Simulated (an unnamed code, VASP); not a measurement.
**TaTe: VASP beside the unnamed code**

INCAR

```
PREC = Accurate
ENCUT = 500
EDIFF = 1E-7
ISMEAR = -1
SIGMA = 0.05
LREAL = F
LASPH = T
NELM = 120
ALGO = Normal
ISIF = 3
LWAVE = F
LCHARG = F
GGA = B5
ALDAX = 1.0
AGGAX = 1.0
AGGAC = 1.0
ALDAC = 0.0
IVDW = 12
VDW_S6 = 1.0
VDW_S8 = 2.6996
VDW_A1 = 0.4298
VDW_A2 = 4.2359
IBRION = 2
NSW = 60
EDIFFG = -0.01
GGA_COMPAT = F
NELMIN = 4
```

File KPOINTS:

```
regular mesh
0
Gamma
  7 7 7
```

File POSCAR:

```
TaTe
1.0
    3.6169455900      0.0000000000      0.0000000000
    0.0000000000      3.6169455900      0.0000000000
    0.0000000000      0.0000000000      3.6169455900
Ta Te
1 1
Direct
    0.0000000000      0.0000000000      0.0000000000
    0.5000000000      0.5000000000      0.5000000000
```

input.yaml

```yaml
crystal:
  lattice:
    - [3.61694559, 0.0, 0.0]
    - [0.0, 3.61694559, 0.0]
    - [0.0, 0.0, 3.61694559]
  atoms:
    - { symbol: Ta, position: [0.0, 0.0, 0.0] }
    - { symbol: Te, position: [0.5, 0.5, 0.5] }
hamiltonian:
  xc: blyp
  pseudopotentials: { kind: paw }
  dispersion: d3bj
kpoints:
  mp_grid: { grid: [7, 7, 7] }
scf:
  occupations: { method: fermi_dirac, width: 0.05 }
output:
  forces: true
  stress: true
  eigenvalues: true
relax:
  f_tol: 0.01
  max_steps: 40
  cell: { stress_tol: 0.05 }
```

Alike in both runs: task relaxation of cell and atoms; functional BLYP; dispersion D3(BJ); k mesh 7 × 7 × 7; occupations fermi-dirac, width 0.05 eV; no spin polarisation.

|  | VASP | unnamed code |
| --- | --- | --- |
| version | VASP 6.6.1 | unnamed code |
| potentials or method | VASP PAW PBE potentials, release 64 (Ta_pv, Te) | unnamed-code PAW |
| plane-wave cutoff (eV) | 500 | 420 |
| valence electrons in the cell | 17 | 29 |

VASP gave:

| Quantity | Value |
| --- | --- |
| gap on the k mesh at the Fermi level, each at its own relaxed structure (eV) | none |
| relaxed volume (Å³/atom) | 19.40 |
| relaxed cell length with the largest relative difference (Å) | 3.385 |

Problem. Estimate the unnamed code's values.

Solution. gap on the k mesh at the Fermi level, each at its own relaxed structure (eV): none; relaxed volume (Å³/atom): 19.30; relaxed cell length with the largest relative difference (Å): 3.380.

VASP's potentials were made for PBE, not for BLYP. A gap of «none» marks a metal or a gap that the smearing closes. VASP's potentials hold 17 valence electrons a cell and the unnamed code's 29, so a difference there can come from the potentials and not from the codes.

Neither program's run includes spin-orbit coupling. Noted on VASP's run: the volume moved by over 15 %. Noted on the unnamed code's run: the volume moved by over 15 %; the plane-wave basis is chosen anew once the cell has moved, so the energies of steps on either side of that aren't comparable.

Cost of the runs:

|  | VASP | unnamed code |
| --- | --- | --- |
| wall time | not given | 6.6 s |
| run on | 1 core | 2 threads |
| processor | AMD EPYC 9R14 (Zen 4) | Intel Xeon at 2.7 GHz |
| launch command | `mpirun -np 1 vasp_std > vasp.out` | `dft run input.yaml --threads 2 --pin off --max-ram 5632MiB --backend cpu --events-out ev --progress --plain --runs-dir out` |

Each run was timed once on a host shared with other jobs, which can slow it. The unnamed code's time covers its whole relaxation, of 6 steps. The unnamed code was a development build. These times show the scale of the cost.
